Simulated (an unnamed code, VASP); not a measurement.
**Two plane-wave programs on Rb2NaPt**

```
CELL_PARAMETERS angstrom
-3.06468 3.06468 3.63785
3.06468 -3.06468 3.63785
3.06468 3.06468 -3.63785
ATOMIC_POSITIONS crystal
Rb 0.50000 0.00000 0.50000
Rb 0.00000 0.50000 0.50000
Na 0.50000 0.50000 0.00000
Pt 0.00000 0.00000 0.00000
```

Alike in both runs: task relaxation of cell and atoms; functional PBE; k mesh 4 × 4 × 4; occupations gaussian, width 0.1 eV; no spin polarisation.

|  | VASP | unnamed code |
| --- | --- | --- |
| version | VASP 6.6.1 | unnamed code |
| potentials or method | VASP PAW PBE potentials, release 64 (Rb_sv, Na_sv, Pt_sv_GW) | scalar-relativistic, plane waves, PAW |
| plane-wave cutoff (eV) | 1130 | 420 |
| valence electrons in the cell | 45 | 45 |

The unnamed code gave:

```
gap on the k mesh at the Fermi level, each at its own relaxed structure (eV)  : none
relaxed volume (Å³/atom)                                                      : 36.71
relaxed length of the cell vector where the two differ most in proportion (Å) : 5.759
```

**Question.** Estimate VASP's values.

**Answer.** gap on the k mesh at the Fermi level, each at its own relaxed structure (eV): none; relaxed volume (Å³/atom): 37.60; relaxed length of the cell vector where the two differ most in proportion (Å): 5.804.

A gap of «none» marks a metal or a gap that the smearing closes.

The k mesh is coarse, so the values compare programs but aren't converged. Neither program's run includes spin-orbit coupling.

How long it took:

|  | VASP | unnamed code |
| --- | --- | --- |
| wall time | not given | 11 s |
| run on | 1 core | 1 thread |
| processor | Intel Xeon Platinum 8488C (Sapphire Rapids) | AMD EPYC 7B13 (Zen 3) |
| launch command | `mpirun -np 1 vasp_std > vasp.out` | `dft run input.yaml --threads 1 --pin off --max-ram 2560MiB --backend cpu --events-out ev --progress --plain --runs-dir out` |

Each run was timed once on a host shared with other jobs, which can slow it. The unnamed code's time covers its whole relaxation, of 5 steps. The unnamed code was a development build.
